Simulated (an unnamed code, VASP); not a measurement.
One calculation of MnO2, two programs

```xyz
6
Lattice="1.4284 -0.8247 9.1679 -1.4284 -0.8247 9.1679 0.0000 -3.2988 9.1679" Properties=species:S:1:pos:R:3 pbc="T T T"
Mn    0.0000    0.0000    0.0000
Mn    0.0000   -1.6494    4.5839
O     0.0000   -3.2988   12.8033
O     0.0000   -3.2988   19.2842
O     0.0000   -1.6494    8.2194
O     0.0000   -1.6494   14.7002
```

Alike in both runs: task single point; functional PBE; k mesh 12 × 12 × 6; occupations gaussian, width 0.02 eV; collinear spin; Hubbard terms Mn d U = 3.9 eV.

|  | VASP | unnamed code |
| --- | --- | --- |
| version | VASP 6.6.1 | unnamed code |
| potentials or method | VASP PAW PBE potentials, release 64 (Mn_pv, O) | scalar-relativistic, plane waves, PAW |
| plane-wave cutoff (eV) | 520 | 420 |
| valence electrons in the cell | 50 | 54 |

The unnamed code gave:

```
gap on the k mesh at the Fermi level (eV)                     : 2.24
least direct gap on the mesh (eV)                             : 2.37
pressure (GPa)                                                : 10.2
rms of the force components (eV/Å)                            : 0.215
net moment per atom (μB)                                      : 0.00
size of the moment on the site where the two differ most (μB) : 2.75
```

Question: What did VASP give for the same quantities?

Answer: gap on the k mesh at the Fermi level (eV): 2.26; least direct gap on the mesh (eV): 2.37; pressure (GPa): 11.0; rms of the force components (eV/Å): 0.266; net moment per atom (μB): 0.00; size of the moment on the site where the two differ most (μB): 3.14.

Site moments also hang on the region over which each program counts them. The programs project onto different local orbitals, so the same U acts differently, and such runs can settle in different states. VASP's potentials hold 50 valence electrons a cell and the unnamed code's 54, so a difference there can come from the potentials and not from the codes.

The k mesh is coarse, so the values compare programs but aren't converged.

Time and hardware:

|  | VASP | unnamed code |
| --- | --- | --- |
| wall time | not given | 34 s |
| run on | 1 core | 1 thread |
| processor | Intel Xeon Platinum 8488C (Sapphire Rapids) | Arm Neoverse V1 |
| launch command | `mpirun -np 1 vasp_std > vasp.out` | `dft run input.yaml --threads 1 --pin off --max-ram 2560MiB --backend cpu --events-out ev --progress --plain --runs-dir out` |

Each time is that of a single run on a shared host, so it is rough. A time includes anything else that the run computed. The unnamed code was a development build. These times show the scale of the cost.
